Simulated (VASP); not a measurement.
# Co (P6_3/mmc) in VASP: single point with LDA

Aim: the single point of Co with LDA.

All numbers are computed with VASP 6.6.1; they aren't measurements. Logs are shortened: lines on timing, memory, paths and dates and some standing lists are left out, and cuts for length are marked.

## Step 1: The cell of the first run

The structure is hexagonal, space group P6_3/mmc (No. 194). Conventional cell: a = 2.425 Å, b = 2.425 Å, c = 3.918 Å, α = 90.00°, β = 90.00°, γ = 120.00°. Co (site symmetry -6m2) has 12 Co at 2.41 to 2.43 Å within 3.2 Å.

## Step 2: Single point, LDA, collinear spin, ferromagnetic start

INCAR

```
PREC = Accurate
ENCUT = 600
EDIFF = 1E-6
ISMEAR = 0
SIGMA = 0.1
LREAL = False
LASPH = True
NELM = 200
ALGO = Normal
ISIF = 2
LWAVE = False
LCHARG = False
ISPIN = 2
MAGMOM = 1.68 1.68
LORBIT = 11
LMAXMIX = 4
NBANDS = 20
GGA_COMPAT = False
```

KPOINTS

```
Automatic mesh
0
Gamma
  9 9 6
```

POSCAR

```
Co
1.0
    2.4250364424      0.0000000000      0.0000000000
   -1.2125182212      2.1001431642      0.0000000000
    0.0000000000      0.0000000000      3.9176048431
Co
2
Direct
    0.3333333333      0.6666666667      0.2500000000
    0.6666666667      0.3333333333      0.7500000000
```

Potentials or basis: VASP PAW LDA potentials, release 64 (Co).

Launch:

```
$ cat potpaw_LDA.64/Co/POTCAR > POTCAR
$ mpirun -np 1 vasp_std > vasp.out
```

OUTCAR:

```text
PREC = Accurate
   ENCUT = 600
   EDIFF = 1E-6
   ISMEAR = 0
   LREAL = False
   LASPH = True
   NELM = 200
   ISIF = 2
   ISPIN = 2
   LORBIT = 11

 ion  position               nearest neighbor table
   1  0.333  0.667  0.250-   2 2.41   2 2.41   2 2.41   2 2.41   2 2.41   2 2.41
   2  0.667  0.333  0.750-   1 2.41   1 2.41   1 2.41   1 2.41   1 2.41   1 2.41

  LATTYP: Found a hexagonal cell.
 ALAT       =     2.4250364424
 C/A-ratio  =     1.6154828747

  Lattice vectors:

 A1 = (   2.4250364424,   0.0000000000,   0.0000000000)
 A2 = (  -1.2125182212,   2.1001431642,   0.0000000000)
 A3 = (   0.0000000000,   0.0000000000,   3.9176048431)

Analysis of symmetry for initial positions (statically):
=====================================================================
 Subroutine PRICEL returns:
 Original cell was already a primitive cell.

 Routine SETGRP: Setting up the symmetry group for a
 hexagonal supercell.

 Subroutine GETGRP returns: Found 24 space group operations
 (whereof 12 operations were pure point group operations)
 out of a pool of 24 trial point group operations.

The static configuration has the point symmetry D_3d.
 The point group associated with its full space group is D_6h.

Analysis of symmetry for dynamics (positions and initial velocities):
=====================================================================
 Subroutine PRICEL returns:
 Original cell was already a primitive cell.

 Routine SETGRP: Setting up the symmetry group for a
 hexagonal supercell.

 Subroutine GETGRP returns: Found 24 space group operations
 (whereof 12 operations were pure point group operations)
 out of a pool of 24 trial point group operations.

The dynamic configuration has the point symmetry D_3d.
 The point group associated with its full space group is D_6h.

Analysis of structural, dynamic, and magnetic symmetry:
=====================================================================
 Subroutine PRICEL returns:
 Original cell was already a primitive cell.

 Routine SETGRP: Setting up the symmetry group for a
 hexagonal supercell.

 Subroutine GETGRP returns: Found 24 space group operations
 (whereof 12 operations were pure point group operations)
 out of a pool of 24 trial point group operations.

The overall configuration has the point symmetry D_3d.
 The point group associated with its full space group is D_6h.

 Subroutine INISYM returns: Found 24 space group operations
 (whereof 12 operations are pure point group operations),
 and found     1 'primitive' translations

----------------------------------------------------------------------------------------

                                     Primitive cell

  volume of cell :      19.9521

  direct lattice vectors                    reciprocal lattice vectors
     2.425036442  0.000000000  0.000000000     0.412364937  0.238079007  0.000000000
    -1.212518221  2.100143164  0.000000000     0.000000000  0.476158015  0.000000000
     0.000000000  0.000000000  3.917604843     0.000000000  0.000000000  0.255258006

  length of vectors
     2.425036442  2.425036442  3.917604843     0.476158015  0.476158015  0.255258006

  position of ions in fractional coordinates (direct lattice)
     0.333333333  0.666666667  0.250000000
     0.666666667  0.333333333  0.750000000

  ion indices of the primitive-cell ions
   primitive index   ion index
                 1           1
                 2           2

----------------------------------------------------------------------------------------

 KPOINTS: Automatic mesh

Automatic generation of k-mesh.
 Grid dimensions read from file:
 generate k-points for:    9    9    6

 Generating k-lattice:

  Cartesian coordinates                     Fractional coordinates (reciprocal lattice)
     0.045818326  0.026453223  0.000000000     0.111111111  0.000000000  0.000000000
     0.000000000  0.052906446  0.000000000     0.000000000  0.111111111  0.000000000
     0.000000000  0.000000000  0.042543001     0.000000000  0.000000000  0.166666667

  Length of vectors
     0.052906446  0.052906446  0.042543001

  Shift w.r.t. Gamma in fractional coordinates (k-lattice)
     0.000000000  0.000000000  0.000000000

 Subroutine IBZKPT returns following result:
 ===========================================

 Found     48 irreducible k-points:

 Following reciprocal coordinates:
            Coordinates               Weight
  0.000000  0.000000  0.000000      1.000000
  0.111111  0.000000  0.000000      6.000000
  0.222222  0.000000  0.000000      6.000000
  0.333333  0.000000  0.000000      6.000000
  0.444444  0.000000  0.000000      6.000000
  0.111111  0.111111  0.000000      6.000000
[... 16 lines left out ...]
  0.333333  0.222222  0.166667     24.000000
  0.333333  0.333333  0.166667      4.000000
 [... further k-points ...]
   k-points           NKPTS =     48   k-points in BZ     NKDIM =     48   number of bands    NBANDS=     20
   number of dos      NEDOS =    301   number of ions     NIONS =      2
   total plane-waves  NPLWV =  12800
   dimension x,y,z NGX =    20 NGY =   20 NGZ =   32
   dimension x,y,z NGXF=    40 NGYF=   40 NGZF=   64
   ions per type =               2
   NGX,Y,Z   is equivalent  to a cutoff of  13.71, 13.71, 13.58 a.u.
   NGXF,Y,Z  is equivalent  to a cutoff of  27.42, 27.42, 27.16 a.u.
 SYSTEM =  unknown system
   PREC   = accura    normal or accurate (medium, high low for compatibility)
   ISTART =      0    job   : 0-new  1-cont  2-samecut
   ICHARG =      2    charge: 1-file 2-atom 10-const
   ISPIN  =      2    spin polarized calculation?
   LNONCOLLINEAR =      F non collinear calculations
   LSORBIT =      F    spin-orbit coupling
   LASPH  =      T    aspherical Exc in radial PAW
   ENCUT  =  600.0 eV  44.10 Ry    6.64 a.u.   4.84  4.84  7.82*2*pi/ulx,y,z
   NELM   =    200;   NELMIN=  2; NELMDL= -5     # of ELM steps
   EDIFF  = 0.1E-05   stopping-criterion for ELM
   LREAL  =      F    real-space projection
   EDIFFG = 0.1E-04   stopping-criterion for IOM
   NSW    =      0    number of steps for IOM
   IBRION =     -1    ionic relax: 0-MD 1-quasi-New 2-CG
   NFREE  =      0    steps in history (QN), initial steepest desc. (CG)
   ISIF   =      2    stress and relaxation
   ISYM   =      2    0-nonsym 1-usesym 2-fastsym
   POTIM  = 0.5000    time-step for ionic-motion
   TEBEG  =    0.0;   TEEND  =   0.0 temperature during run
   PSTRESS=    0.0 pullay stress
   NELECT =      18.0000    total number of electrons
   NUPDOWN=      -1.0000    fix difference up-down
   EMIN   =  10.00;   EMAX   =-10.00  energy-range for DOS
   EFERMI =   0.00;   METHOD = LEGACY
   ISMEAR =     0;   SIGMA  =   0.10  broadening in eV -4-tet -1-fermi 0-gaus
   EFERMI_NEDOS =   21; number of points for ismear=-14 and -15
   IALGO  =     38    algorithm
   IMIX   =      4    mixing-type and parameters
     AMIX     =   0.40;   BMIX     =  1.00
     AMIX_MAG =   1.60;   BMIX_MAG =  1.00
  volume/ion in A,a.u.               =       9.98        67.32
  Fermi-wavevector in a.u.,A,eV,Ry     =   1.581866  2.989294 34.045865  2.502301
  Thomas-Fermi vector in A             =   2.681876
   LORBIT       =     11    0 simple, 1 ext, 2 COOP (PROOUT), +10 PAW based schemes
   GGA     = CA    functional components
   LHFCALC =     F    Hartree Fock is set to
   AEXX    =    0.0000 exact exchange contribution
   IVDW    =     0    specifies the selected vdW correction
   LEPSILON=     F    determine dielectric tensor
   LRPA    =     F    only Hartree local field effects (RPA)
 spin polarized calculation
 Gauss-broadening in eV      SIGMA  =   0.10
  energy-cutoff  :      600.00
  volume of cell :       19.95
 maximum number of plane-waves:       687
 NGX is ok and might be reduce to    20

 number of electron      18.0000003 magnetization       2.9719976

 Free energy of the ion-electron system (eV)
  ---------------------------------------------------
  ext. energy  EPLUGINS =         0.00000000
  ---------------------------------------------------
  free energy    TOTEN  =       -16.26628616 eV

  energy without entropy =      -16.25834651  energy(sigma->0) =      -16.26231633

 E-fermi :  11.1203     XC(G=0): -14.2359

 val. band max:       11.1178144430   @ k =   0.2222   0.1111   0.1667
 cond. band min:      11.1373180537   @ k =   0.1111   0.1111   0.1667
 fundamental gap:      0.0195036107
 Fermi energy:        11.1202594935

 spin component 1

 k-point     1 :       0.0000    0.0000    0.0000
  band No.  band energies     occupation
      1       1.7560      1.00000
      2       5.6968      1.00000
      3       8.5812      1.00000
      4       8.6088      1.00000
      5       8.6088      1.00000
      6       8.9766      1.00000
[... 12 lines left out ...]
     19      38.5077      0.00000
     20      38.5077      0.00000

 k-point     2 :       0.1111    0.0000    0.0000
  band No.  band energies     occupation
      1       2.2135      1.00000
      2       5.9739      1.00000
      3       8.2262      1.00000
      4       8.8244      1.00000
      5       8.8382      1.00000
      6       8.9500      1.00000
[... 12 lines left out ...]
     19      38.5638      0.00000
     20      41.9647      0.00000

 k-point     3 :       0.2222    0.0000    0.0000
  band No.  band energies     occupation
      1       3.4814      1.00000
      2       6.5058      1.00000
      3       7.7633      1.00000
      4       7.8445      1.00000
      5       8.6228      1.00000
      6       8.9294      1.00000
[... 12 lines left out ...]
     19      37.7799      0.00000
     20      41.2311      0.00000

 k-point     4 :       0.3333    0.0000    0.0000
  band No.  band energies     occupation
      1       5.0915      1.00000
      2       6.4903      1.00000
      3       6.9149      1.00000
      4       7.9235      1.00000
      5       8.6277      1.00000
      6       8.7449      1.00000
[... 429 lines left out ...]
 k-point    23 :       0.3333    0.2222    0.1667
  band No.  band energies     occupation
      1       6.4473      1.00000
      2       6.9115      1.00000
      3       7.0089      1.00000
      4       7.4353      1.00000
      5       8.2498      1.00000
      6       8.5980      1.00000
[... 12 lines left out ...]
     19      33.3046      0.00000
     20      42.2978      0.00000

 k-point    24 :       0.3333    0.3333    0.1667
  band No.  band energies     occupation
      1       6.7190      1.00000
      2       7.0832      1.00000
      3       7.0832      1.00000
      4       7.3731      1.00000
      5       8.2625      1.00000
      6       8.2625      1.00000
[... 12 lines left out ...]
     19      30.2016      0.00000
     20      44.3380      0.00000

 [... further k-points ...]

 spin component 2

 k-point     1 :       0.0000    0.0000    0.0000
  band No.  band energies     occupation
      1       1.9400      1.00000
      2       6.5566      1.00000
      3       9.9523      1.00000
      4       9.9703      1.00000
      5       9.9703      1.00000
      6      10.3833      1.00000
[... 12 lines left out ...]
     19      38.9365      0.00000
     20      38.9365      0.00000

 k-point     2 :       0.1111    0.0000    0.0000
  band No.  band energies     occupation
      1       2.4001      1.00000
      2       6.8615      1.00000
      3       9.5377      1.00000
      4       9.9739      1.00000
      5      10.2059      1.00000
      6      10.2165      1.00000
[... 12 lines left out ...]
     19      38.7422      0.00000
     20      42.3798      0.00000

 k-point     3 :       0.2222    0.0000    0.0000
  band No.  band energies     occupation
      1       3.6893      1.00000
      2       7.4883      1.00000
      3       8.7563      1.00000
      4       9.0469      1.00000
      5       9.9455      1.00000
      6      10.3432      1.00000
[... 12 lines left out ...]
     19      38.2342      0.00000
     20      41.5857      0.00000

 k-point     4 :       0.3333    0.0000    0.0000
  band No.  band energies     occupation
      1       5.4394      1.00000
      2       7.5679      1.00000
      3       7.9369      1.00000
      4       8.9237      1.00000
      5      10.0101      1.00000
      6      10.0385      1.00000
[... 429 lines left out ...]
 k-point    23 :       0.3333    0.2222    0.1667
  band No.  band energies     occupation
      1       7.3935      1.00000
      2       7.9001      1.00000
      3       7.9657      1.00000
      4       8.4357      1.00000
      5       9.5020      1.00000
      6       9.7776      1.00000
[... 12 lines left out ...]
     19      33.6839      0.00000
     20      42.6543      0.00000

 k-point    24 :       0.3333    0.3333    0.1667
  band No.  band energies     occupation
      1       7.8136      1.00000
      2       8.0769      1.00000
      3       8.0769      1.00000
      4       8.2700      1.00000
      5       9.4754      1.00000
      6       9.4754      1.00000
[... 12 lines left out ...]
     19      30.6328      0.00000
     20      44.5683      0.00000

 [... further k-points ...]
[... 5 lines left out ...]
  --------------------------------------------------------------------------------------
  -------------------------------------------------------------------------------------
  Total       -0.0355971     -0.0355971     -0.0756457      0.0000000     -0.0000000      0.0000000
  in kB       -2.8584949     -2.8584949     -6.0744524      0.0000000     -0.0000000      0.0000000
  external PRESSURE =      -3.9304807 kB  Pullay stress =       0.0000000 kB

 VOLUME and BASIS-vectors are now :
 -----------------------------------------------------------------------------
  energy-cutoff  :      600.00
  volume of cell :       19.95
      direct lattice vectors                 reciprocal lattice vectors
     2.425036442  0.000000000  0.000000000     0.412364937  0.238079007  0.000000000
    -1.212518221  2.100143164  0.000000000     0.000000000  0.476158015  0.000000000
     0.000000000  0.000000000  3.917604843     0.000000000  0.000000000  0.255258006

 POSITION                                       TOTAL-FORCE (eV/Angst)
 -----------------------------------------------------------------------------------
     -0.00000      1.40010      0.97940        -0.000000      0.000000      0.000000
      1.21252      0.70005      2.93820         0.000000      0.000000      0.000000
 -----------------------------------------------------------------------------------
    total drift:                               -0.000000      0.000000     -0.000000

  FREE ENERGIE OF THE ION-ELECTRON SYSTEM (eV)
  ---------------------------------------------------
  free  energy   TOTEN  =       -16.2662861550 eV

  energy  without entropy=      -16.2583465087  energy(sigma->0) =      -16.26231633

 total charge

# of ion       s       p       d       tot
------------------------------------------
    1        0.524   0.590   7.345   8.459
    2        0.524   0.590   7.345   8.459
--------------------------------------------------
tot          1.048   1.179  14.690  16.918

 magnetization (x)

# of ion       s       p       d       tot
------------------------------------------
    1       -0.014  -0.040   1.533   1.479
    2       -0.014  -0.040   1.533   1.479
--------------------------------------------------
tot         -0.028  -0.080   3.066   2.958
```

Run time: 43 s. Hardware: 1 thread of Intel Xeon (Emerald Rapids), shared host; peak memory 0.15 GiB.

Results:

- Free energy: -16.2663 eV
- Pressure: -0.4 GPa
- Net moment: 2.97 μB per cell
- Site moments: Co +1.48 μB
- Valence electrons inside the program's atomic spheres: Co 8.46

Levels at points of the mesh, in eV from the Fermi level:
Spin up:
```tsv
k point	band 6	band 7	band 8	band 9	band 10	band 11	band 12	band 13	band 14	band 15
(0.00, 0.00, 0.00)	-2.14	-2.14	-1.74	-1.74	-0.46	-0.46	-0.06	7.29	22.71	26.05
(0.00, 0.00, 0.50)	-2.59	-2.59	-2.59	-0.82	-0.82	-0.82	-0.82	16.11	16.11	23.48
```
Spin down:
```
           k point  band 5  band 6  band 7  band 8  band 9  band 10
(0.00, 0.00, 0.00)   -1.15   -0.74   -0.74   -0.27   -0.27     0.11
(0.00, 0.00, 0.50)   -1.23   -1.23   -1.23   -1.23    0.72     0.72
```
